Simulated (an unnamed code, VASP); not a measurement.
# BN: VASP beside the unnamed code

The input INCAR:

```
SYSTEM = BN
  PREC = Accurate
  ENCUT = 520
  EDIFF = 1E-6
  ISMEAR = 1
  SIGMA = 0.05
  LREAL = .False.
  LASPH = .True.
  NELM = 100
  ALGO = Normal
  ISIF = 2
  LWAVE = .False.
  LCHARG = .False.
  GGA = PE
  IVDW = 12
  NBANDS = 16
```

File KPOINTS:

```
regular mesh
0
Gamma
  12 12 4
  0 0 0
```

The input POSCAR:

```
BN
1.0
    2.3890773168      0.0000000000      0.0000000000
   -1.1945386584      2.1703573356      0.0000000000
    0.0000000000      0.0000000000      6.5923998870
B N
2 2
Direct
   -0.0345753637      0.0000000000      0.5000000000
    0.3679686461      0.6666666667      0.0000000000
    0.0344683995      0.0000000000      0.0000000000
    0.6321520011      0.3333333333      0.5000000000
```

Input for the unnamed code:

```yaml
crystal:
  lattice:
    - [2.3890773168, 0.0, 0.0]
    - [-1.1945386584, 2.1703573356, 0.0]
    - [0.0, 0.0, 6.592399887]
  atoms:
    - { symbol: B, position: [-0.0345753637, 0.0, 0.5] }
    - { symbol: B, position: [0.3679686461, 0.6666666667, 0.0] }
    - { symbol: "N", position: [0.0344683995, 0.0, 0.0] }
    - { symbol: "N", position: [0.6321520011, 0.3333333333, 0.5] }
basis:
  ecutwfc: 520.0
kpoints:
  mp_grid: { grid: [12, 12, 4] }
hamiltonian:
  xc: pbe
  dispersion: d3bj
scf:
  occupations: { method: methfessel_paxton, width: 0.05 }
output:
  forces: true
  stress: true
  eigenvalues: true
```

Change from the starting cell: mode 4 frozen in at -0.087 Å, normal strain along x -0.0467.

Alike in both runs: task single point; functional PBE; dispersion D3(BJ); k mesh 12 × 12 × 4; occupations methfessel-paxton of order 1, width 0.05 eV; no spin polarisation.

|  | VASP | unnamed code |
| --- | --- | --- |
| version | VASP 6.6.1 | unnamed code |
| potentials or method | VASP PAW PBE potentials, release 64 (B, N) | scalar-relativistic, plane waves, PAW |
| plane-wave cutoff (eV) | 520 | 520 |
| valence electrons in the cell | 16 | 16 |

|  | VASP | unnamed code | unnamed code less VASP |
| --- | --- | --- | --- |
| gap on the k mesh at the Fermi level (eV) | 4.31 | 4.32 | +0.009 |
| least direct gap on the mesh (eV) | 4.60 | 4.61 | +0.005 |
| pressure (GPa) | 19.8 | 19.8 | -0.04 |
| traceless stress, the component that is largest in VASP (GPa) | 30.41 | 30.24 | -0.170 |
| rms of the force components (eV/Å) | 0.462 | 0.462 | -0.0002 |

Atom by atom the forces differ by 0.000 eV/Å (rms over components).

Run times:

|  | VASP | unnamed code |
| --- | --- | --- |
| wall time | not given | 11 s |
| run on | 1 core | 1 thread |
| processor | Intel Xeon Platinum 8488C (Sapphire Rapids) | Arm Neoverse V1 |
| launch command | `mpirun -np 1 vasp_std > vasp.out` | `dft run input.yaml --threads 1 --pin off --max-ram 2048MiB --backend cpu --events-out ev --progress --plain --runs-dir out` |

Each time is that of a single run on a host shared with other jobs, which can slow it. A time includes anything else that the run computed. The unnamed code was a development build.
